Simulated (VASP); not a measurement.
A run of VASP 6.6.1:

INCAR

```
  PREC = Accurate
  ENCUT = 520
  EDIFF = 1E-6
  ISMEAR = -1
  SIGMA = 0.02
  LREAL = F
  LASPH = T
  NELM = 120
  ALGO = Normal
  ISIF = 2
  LWAVE = F
  LCHARG = F
  GGA = PE
  IVDW = 12
  NBANDS = 49
  GGA_COMPAT = F
```

Contents of KPOINTS:

```
regular mesh
0
Gamma
  1 1 1
```

POSCAR

```
AgH12O6F
1.0
    6.2692210000      0.0000000000      0.0000000000
    0.0000000000      6.2692210000      0.0000000000
    0.0000000000      0.0000000000      6.2692210000
O H Ag F
6 12 1 1
Direct
    0.5487603643      0.2217181369      0.1553303034
    0.3396275231      0.3141060109      0.5819223792
    0.3549723323      0.9118357767      0.4002411145
    0.9288394842      1.0060261075      0.5099836168
    0.1718873844      0.9983856048      0.8810504527
    0.5937898823      0.6461089823      0.7469827591
    0.6867360395      0.2982826734      0.1251351643
    0.4368006807      0.2986335942      0.0711571661
    0.3341084961      0.1835475253      0.5159811721
    0.4557185015      0.3822484484      0.4970474003
    0.2066923466      0.8487338379      0.3813232936
    0.4085675078      0.9858641129      0.2720752706
    0.7964944927      0.9370861228      0.5711235894
    0.8843522983      1.0932139735      0.3867147130
    0.0313595581      0.9238308874      0.9155044941
    0.1568775451      1.0470040855      0.7403312150
    0.6328856488      0.6352623396      0.9005425076
    0.4711909183      0.7409214000      0.7491839895
    0.1138099933      0.4170055578      0.8241055787
    0.8903658046      0.4410436321      0.0672810864
```

Potentials or basis: VASP PAW PBE potentials, release 64 (O, H, Ag, F).

Command:

```sh
$ cat potpaw_PBE.64/O/POTCAR potpaw_PBE.64/H/POTCAR potpaw_PBE.64/Ag/POTCAR potpaw_PBE.64/F/POTCAR > POTCAR
$ mpirun -np 1 vasp_gam > vasp.out
```

Hardware: 1 thread of Intel(R) Xeon(R) Processor (Emerald Rapids), with other jobs on the host.

**Question.** Estimate the wall time of this run.

**Answer.** Run time: 29 s on 1 thread of Intel(R) Xeon(R) Processor (Emerald Rapids), with other jobs on the host, peak memory 0.31 GiB. Counts: scf iterations 15, k points 1.
